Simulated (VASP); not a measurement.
A run of VASP 6.6.1 is set up as follows.

The input INCAR:

```
PREC = Accurate
ENCUT = 520
EDIFF = 1E-6
ISMEAR = 0
SIGMA = 0.1
LREAL = False
LASPH = True
NELM = 100
ALGO = Normal
ISIF = 2
LWAVE = False
LCHARG = True
GGA = PS
LELF = True
LVHAR = True
NBANDS = 70
```

KPOINTS

```
Automatic mesh
0
Gamma
  6 6 6
```

Contents of POSCAR:

```
Ti8C5
1.0
    3.0374171326      1.7536535991      4.9091826478
   -3.0374171326      1.7536535991      4.9091826478
    0.0000000000     -3.5073071983      4.9091826478
Ti C
8 5
Direct
    0.2497092248      0.7631112601      0.2497092248
    0.2497092248      0.2497092248      0.7631112601
    0.7631112601      0.2497092248      0.2497092248
    0.2368887399      0.7502907752      0.7502907752
    0.7502907752      0.2368887399      0.7502907752
    0.7502907752      0.7502907752      0.2368887399
    0.2447148974      0.2447148974      0.2447148974
    0.7552851026      0.7552851026      0.7552851026
    0.0000000000      0.0000000000      0.5000000000
    0.5000000000      0.0000000000      0.0000000000
    0.0000000000      0.5000000000      0.0000000000
    0.5000000000      0.5000000000      0.5000000000
    0.0000000000      0.0000000000      0.0000000000
```

Potentials or basis: VASP PAW PBE potentials, release 64 (Ti_sv, C).

Run with:

```sh
$ cat potpaw_PBE.64/Ti_sv/POTCAR potpaw_PBE.64/C/POTCAR > POTCAR
$ mpirun -np 1 vasp_std > vasp.out
```

Task: What does it give for the largest force?

Result: 0.024 eV/Å.

Task: Predict the band gap on the k mesh.

Result: Zero (bands 58 and 59 overlap by 0.06 eV).

Task: Predict the pressure.

Result: 0.2 GPa.

Forces on the atoms (eV/Å):
```
Ti   0.010 -0.006 -0.017
Ti   0.000  0.011 -0.017
Ti  -0.010 -0.006 -0.017
Ti   0.010  0.006  0.017
Ti  -0.010  0.006  0.017
Ti   0.000 -0.011  0.017
Ti   0.000  0.000  0.024
Ti   0.000  0.000 -0.024
C    0.000  0.000  0.000
C    0.000  0.000  0.000
C    0.000  0.000  0.000
C    0.000  0.000  0.000
C    0.000  0.000  0.000
```

Caveat: the PAW data sets were made with another functional, which shifts forces and pressure a little.

Run time: the PBEsol single point behind this (13 atoms in its input) took 7.8 min on one MPI rank of Intel Xeon 6975P-C (Granite Rapids). The host was shared with other jobs, which can slow a run.
